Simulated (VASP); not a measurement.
# Zn16Se15 (a cell with a defect) in VASP: single point with PBE

Aim: the single point of Zn16Se15 (a cell with a defect) with PBE.

All numbers are computed with VASP 6.6.1; they aren't measurements. Logs are shortened: lines on timing, memory, paths and dates and some standing lists are left out, and cuts for length are marked.

## (1) The cell of the first run

The cell holds a defect, 31 atoms: a = 9.812 Å, b = 9.812 Å, c = 9.812 Å, α = 109.47°, β = 109.47°, γ = 109.47°.

## (2) Single point, PBE, collinear spin

Input file INCAR:

```
PREC = Accurate
ENCUT = 400
EDIFF = 1E-6
ISMEAR = 0
SIGMA = 0.01
LREAL = Auto
LASPH = True
NELM = 200
ALGO = Normal
ISIF = 2
LWAVE = False
LCHARG = False
ISPIN = 2
MAGMOM = 0 0 0 0 0 0.03 0 0 0.03 0.03 0 0 0 0 0.03 0 0.01 0 0.01 0 0.01 0.01 0.01 0.01 0.01 0.01 0 0.01 0.01 0.01 0.01
LORBIT = 11
NUPDOWN = 1.0
GGA = PE
NBANDS = 166
NELECT = 281.0
GGA_COMPAT = False
```

Input file KPOINTS:

```
Automatic mesh
0
Gamma
  1 1 1
  0.25 0.25 0.25
```

Input file POSCAR:

```
Zn16Se15
1.0
   -5.6648850000      5.6648850000     -5.6648850000
    5.6648850000      5.6648850000      5.6648850000
    5.6648850000     -5.6648850000     -5.6648850000
Zn Se
16 15
Direct
   -0.0013140316      0.0004864625     -0.0017086966
    0.0024289525      0.2507288199      0.7514774246
    0.0015473160      0.5014057315      0.4989799553
   -0.0017748467      0.7486818654      0.2495359730
    0.2490172925     -0.0008231882      0.7508353153
    0.2400757406      0.2503698478      0.4991627101
    0.2493726746      0.5011198158      0.2491269982
    0.2498786649      0.7489035376     -0.0019049817
    0.4992231520     -0.0117554016      0.4988846952
    0.4997791008      0.2502749496      0.2396736741
    0.4993522052      0.5013473756      0.0012176116
    0.5001175178      0.7527336258      0.7516366155
    0.7506561461     -0.0007196318      0.2489660533
    0.7517216031      0.2505628258      0.0019219250
    0.7656730924      0.5160584774      0.7653271905
    0.7513763368      0.7522017991      0.4994210616
    0.0019297286     -0.0005573762      0.2487809257
    0.0005604498      0.2509238551      0.0002800522
   -0.0011552107      0.4977197846      0.7467859954
    0.0001833034      0.7506161731      0.5000465534
    0.2493040857     -0.0002784167      0.0022124517
    0.2530145921      0.2500433316      0.7499711932
    0.2532965230      0.5016858329      0.5002772781
    0.2485946445      0.7518293934      0.2484353849
    0.5003275690      0.0038329390      0.7506594663
    0.5001809220      0.5012487301      0.2528585465
    0.5003739298      0.7505835436      0.0001654003
    0.7510783855      0.0037072072      0.5002345654
    0.7505802065      0.2501044626      0.2527103642
    0.7468753285      0.4973534961     -0.0018529332
    0.7474032828      0.7494171690      0.7470442631
```

Potentials or basis: VASP PAW PBE potentials, release 64 (Zn, Se).

Started as:

```sh
$ cat potpaw_PBE.64/Zn/POTCAR potpaw_PBE.64/Se/POTCAR > POTCAR
$ mpirun -np 1 vasp_std > vasp.out
```

OUTCAR:

```text
PREC = Accurate
   ENCUT = 400
   EDIFF = 1E-6
   ISMEAR = 0
   LREAL = Auto
   LASPH = True
   NELM = 200
   ISIF = 2
   ISPIN = 2
   LORBIT = 11
   NUPDOWN = 1.0
   GGA = PE
   NELECT = 281.0

 ion  position               nearest neighbor table
   1  0.999  0.000  0.998-  18 2.44  21 2.45  17 2.45  31 2.46
   2  0.002  0.251  0.751-  18 2.45  19 2.45  28 2.45  22 2.47
   3  0.002  0.501  0.499-  20 2.45  29 2.45  19 2.45  23 2.46
   4  0.998  0.749  0.250-  20 2.45  24 2.45  17 2.45  30 2.47
   5  0.249  0.999  0.751-  20 2.45  25 2.45  22 2.45  21 2.46
   6  0.240  0.250  0.499-  17 2.42  23 2.42  22 2.42
   7  0.249  0.501  0.249-  18 2.45  26 2.45  23 2.45  24 2.46
   8  0.250  0.749  0.998-  27 2.45  21 2.45  24 2.45  19 2.46
   9  0.499  0.988  0.499-  24 2.42  25 2.42  28 2.42
  10  0.500  0.250  0.240-  21 2.42  26 2.42  29 2.42
  11  0.499  0.501  0.001-  27 2.45  22 2.45  30 2.45  26 2.47
  12  0.500  0.753  0.752-  27 2.44  23 2.45  31 2.45  25 2.47
  13  0.751  0.999  0.249-  27 2.45  29 2.45  28 2.45  17 2.47
  14  0.752  0.251  0.002-  18 2.45  30 2.45  25 2.45  29 2.47
  15  0.766  0.516  0.765-  30 2.41  19 2.41  31 2.42
  16  0.751  0.752  0.499-  20 2.44  26 2.45  31 2.45  28 2.47
  17  0.002  0.999  0.249-   6 2.42   1 2.45   4 2.45  13 2.47
  18  0.001  0.251  0.000-   1 2.44  14 2.45   7 2.45   2 2.45
  19  0.999  0.498  0.747-  15 2.41   2 2.45   3 2.45   8 2.46
  20  0.000  0.751  0.500-  16 2.44   4 2.45   3 2.45   5 2.45
  21  0.249  1.000  0.002-  10 2.42   1 2.45   8 2.45   5 2.46
[... 8 lines left out ...]
  30  0.747  0.497  0.998-  15 2.41  14 2.45  11 2.45   4 2.47
  31  0.747  0.749  0.747-  15 2.42  16 2.45  12 2.45   1 2.46

  LATTYP: Found a body centered cubic cell.
 ALAT       =    11.3297700000

  Lattice vectors:

 A1 = (  -5.6648850000,   5.6648850000,  -5.6648850000)
 A2 = (   5.6648850000,   5.6648850000,   5.6648850000)
 A3 = (   5.6648850000,  -5.6648850000,  -5.6648850000)

Analysis of symmetry for initial positions (statically):
=====================================================================
 Subroutine PRICEL returns:
 Original cell was already a primitive cell.

 Routine SETGRP: Setting up the symmetry group for a
 body centered cubic supercell.

 Subroutine GETGRP returns: Found  1 space group operations
 (whereof  1 operations were pure point group operations)
 out of a pool of 48 trial point group operations.

The static configuration has the point symmetry C_1 .

[... 199 lines left out ...]
 number of electron     281.0000309 magnetization       1.0000394

 Free energy of the ion-electron system (eV)
  ---------------------------------------------------
  ext. energy  EPLUGINS =         0.00000000
  ---------------------------------------------------
  free energy    TOTEN  =       -90.72593400 eV

  energy without entropy =      -90.72593400  energy(sigma->0) =      -90.72593400

 E-fermi :   0.9673     XC(G=0):  -9.1230

 val. band max:        2.2075702523   @ k =   0.2500   0.2500   0.2500
 cond. band min:       2.6864752208   @ k =   0.2500   0.2500   0.2500
 fundamental gap:      0.4789049686
 Fermi energy:         2.2595535345

 spin component 1

 k-point     1 :       0.2500    0.2500    0.2500
  band No.  band energies     occupation
      1     -11.5384      1.00000
      2     -11.5345      1.00000
      3     -11.5329      1.00000
      4     -11.4324      1.00000
      5     -11.0086      1.00000
      6     -11.0074      1.00000
[... 144 lines left out ...]
    151       5.1508      0.00000
    152       5.1535      0.00000
 Fermi energy:         0.9672504845

 spin component 2

 k-point     1 :       0.2500    0.2500    0.2500
  band No.  band energies     occupation
      1     -11.5282      1.00000
      2     -11.5242      1.00000
      3     -11.5227      1.00000
      4     -11.4197      1.00000
      5     -10.9971      1.00000
      6     -10.9958      1.00000
[... 144 lines left out ...]
    151       5.1632      0.00000
    152       5.1643      0.00000
 [bands above 152 left out]

------------------------ aborting loop because EDIFF is reached ----------------------------------------

  FORCE on cell =-STRESS in cart. coord.  units (eV):
  Direction    XX          YY          ZZ          XY          YZ          ZX
  --------------------------------------------------------------------------------------
  -------------------------------------------------------------------------------------
  Total        3.0842759      3.1067978      3.0905144      0.1578319     -0.0812875     -0.0519740
  in kB        6.7956423      6.8452653      6.8093877      0.3477540     -0.1791022     -0.1145154
  external PRESSURE =       6.8167651 kB  Pullay stress =       0.0000000 kB

 VOLUME and BASIS-vectors are now :
 -----------------------------------------------------------------------------
  energy-cutoff  :      400.00
  volume of cell :      727.17
      direct lattice vectors                 reciprocal lattice vectors
    -5.664885000  5.664885000 -5.664885000     0.000000000  0.088263045 -0.088263045
     5.664885000  5.664885000  5.664885000     0.088263045  0.088263045  0.000000000
     5.664885000 -5.664885000 -5.664885000     0.088263045  0.000000000 -0.088263045

 POSITION                                       TOTAL-FORCE (eV/Angst)
 -----------------------------------------------------------------------------------
      0.00052      0.00499    -11.30989         0.002352     -0.014320      0.000273
      5.66362     -2.82292     -2.85044        -0.008026     -0.007562     -0.004072
      5.65830      0.02251      0.00498         0.003988      0.002234     -0.006875
     -0.00004      8.48243     -2.82723         0.003266     -0.001114      0.006112
      8.50296      2.81748     -0.00383        -0.004721      0.010246      0.004232
      2.88601     -0.04938     -2.76938        -0.019558      0.011622     -0.019743
[... 23 lines left out ...]
      4.24088      1.39402     -7.06790         0.023249     -0.003951     -0.021038
      4.24333      4.24740     -4.22051         0.008011      0.000127      0.010675
 -----------------------------------------------------------------------------------
    total drift:                                0.023652      0.040725      0.012149

  FREE ENERGIE OF THE ION-ELECTRON SYSTEM (eV)
  ---------------------------------------------------
  free  energy   TOTEN  =       -90.7259339960 eV

  energy  without entropy=      -90.7259339960  energy(sigma->0) =      -90.72593400

 total charge

# of ion       s       p       d       tot
------------------------------------------
    1        0.527   0.444   9.785  10.756
    2        0.527   0.443   9.784  10.754
    3        0.527   0.443   9.785  10.755
    4        0.527   0.444   9.785  10.755
    5        0.527   0.443   9.785  10.755
    6        0.550   0.379   9.776  10.704
[... 23 lines left out ...]
   30        1.434   2.427   0.030   3.891
   31        1.434   2.427   0.030   3.891
--------------------------------------------------
tot         30.030  43.245 156.973 230.248

 magnetization (x)

# of ion       s       p       d       tot
------------------------------------------
    1        0.002   0.002   0.000   0.004
    2        0.002   0.002   0.000   0.004
    3        0.002   0.002   0.000   0.004
    4        0.002   0.002   0.000   0.004
    5        0.002   0.002   0.000   0.004
    6        0.020   0.025  -0.001   0.044
[... 23 lines left out ...]
   30        0.001   0.006   0.001   0.008
   31        0.001   0.006   0.001   0.009
--------------------------------------------------
tot          0.117   0.205   0.012   0.334
```

OSZICAR:

```text
N       E                     dE             d eps       ncg     rms          rms(c)
DAV:   1     0.225883809276E+04    0.22588E+04   -0.10499E+05   664   0.162E+03
DAV:   2     0.296574824095E+03   -0.19623E+04   -0.18951E+04   664   0.414E+02
DAV:   3    -0.674127875974E+02   -0.36399E+03   -0.35199E+03   718   0.163E+02
DAV:   4    -0.947142070761E+02   -0.27301E+02   -0.27065E+02   752   0.434E+01
DAV:   5    -0.952366413615E+02   -0.52243E+00   -0.52075E+00   744   0.572E+00    0.187E+01
DAV:   6    -0.907406176949E+02    0.44960E+01   -0.10964E+01   904   0.358E+01    0.142E+01
DAV:   7    -0.907748700147E+02   -0.34252E-01   -0.10850E+01   746   0.723E+00    0.514E+00
DAV:   8    -0.907190728043E+02    0.55797E-01   -0.69806E-01   792   0.810E+00    0.198E+00
DAV:   9    -0.907256465774E+02   -0.65738E-02   -0.17862E-01   794   0.382E+00    0.803E-01
DAV:  10    -0.907245409223E+02    0.11057E-02   -0.16854E-02   768   0.137E+00    0.307E-01
DAV:  11    -0.907250990453E+02   -0.55812E-03   -0.62545E-03   738   0.475E-01    0.193E-01
DAV:  12    -0.907259376748E+02   -0.83863E-03   -0.31356E-03   752   0.250E-01    0.632E-02
DAV:  13    -0.907259476872E+02   -0.10012E-04   -0.49176E-04   762   0.180E-01    0.333E-02
DAV:  14    -0.907259307282E+02    0.16959E-04   -0.92481E-05   816   0.878E-02    0.202E-02
DAV:  15    -0.907259309416E+02   -0.21331E-06   -0.86760E-05   834   0.366E-02    0.979E-03
DAV:  16    -0.907259351128E+02   -0.41712E-05   -0.21628E-05   688   0.261E-02    0.589E-03
DAV:  17    -0.907259339817E+02    0.11310E-05   -0.28471E-06   506   0.131E-02    0.264E-03
DAV:  18    -0.907259339960E+02   -0.14334E-07   -0.21697E-06   440   0.671E-03
   1 F= -.90725934E+02 E0= -.90725934E+02  d E =-.128995E-11  mag=     1.0000
```

stdout:

```text
POSCAR found type information on POSCAR ZnSe
 POSCAR found :  2 types and      31 ions
 scaLAPACK will be used
 LDA part: xc-table for (Slater+PW92), standard interpolation
 POSCAR, INCAR and KPOINTS ok, starting setup
 FFT: planning ... GRIDC
 FFT: planning ... GRID_SOFT
 FFT: planning ... GRID
 WAVECAR not read
 entering main loop
 the old and the new charge density differ
 old charge density:   282.00000 new  281.00003
    0.187E+01
```

Wall time 8.5 min (1 thread of Intel Xeon 8259CL, shared host); peak memory 0.79 GiB.

What came out:

* Free energy: -90.7259 eV
* Largest force: 0.040 eV/Å
* Net moment: 1.00 μB per cell
* Site moments: Zn +0.00, +0.04 (each value once); Se +0.01, +0.00 (each value once) μB
* Valence electrons inside the program's atomic spheres: Zn 10.76, 10.75, 10.70, 10.71 (each value once); Se 3.89

Forces on the atoms (eV/Å):
```
Zn   0.002 -0.014  0.000
Zn  -0.008 -0.008 -0.004
Zn   0.004  0.002 -0.007
Zn   0.003 -0.001  0.006
Zn  -0.005  0.010  0.004
Zn  -0.020  0.012 -0.020
Zn   0.004 -0.007  0.003
Zn  -0.002 -0.004 -0.006
Zn   0.025  0.025  0.005
Zn   0.025 -0.015 -0.028
Zn  -0.001 -0.008 -0.005
Zn  -0.003  0.006  0.006
Zn  -0.005  0.002 -0.011
Zn  -0.008 -0.012 -0.001
Zn  -0.022 -0.017  0.026
Zn   0.010  0.001  0.001
Se  -0.011 -0.010  0.010
Se   0.004  0.014  0.008
Se  -0.010  0.008 -0.008
Se   0.002  0.011  0.001
Se  -0.025 -0.014  0.020
Se   0.024 -0.017 -0.013
Se   0.003  0.010  0.011
Se  -0.018 -0.011  0.021
Se   0.014 -0.026 -0.016
Se   0.002  0.020  0.016
Se   0.012  0.010  0.006
Se  -0.015  0.012 -0.013
Se  -0.013  0.024 -0.003
Se   0.023 -0.004 -0.021
Se   0.008  0.000  0.011
```

Caveat: the k points lie up to 0.78 Å⁻¹ apart; the cell carries a net charge on a neutralising background, which shifts energy and pressure; the cell is charged against a uniform background, so pressure and absolute levels hang on convention; the total moment is fixed, so each spin has its own Fermi level and the state may be an excited one.
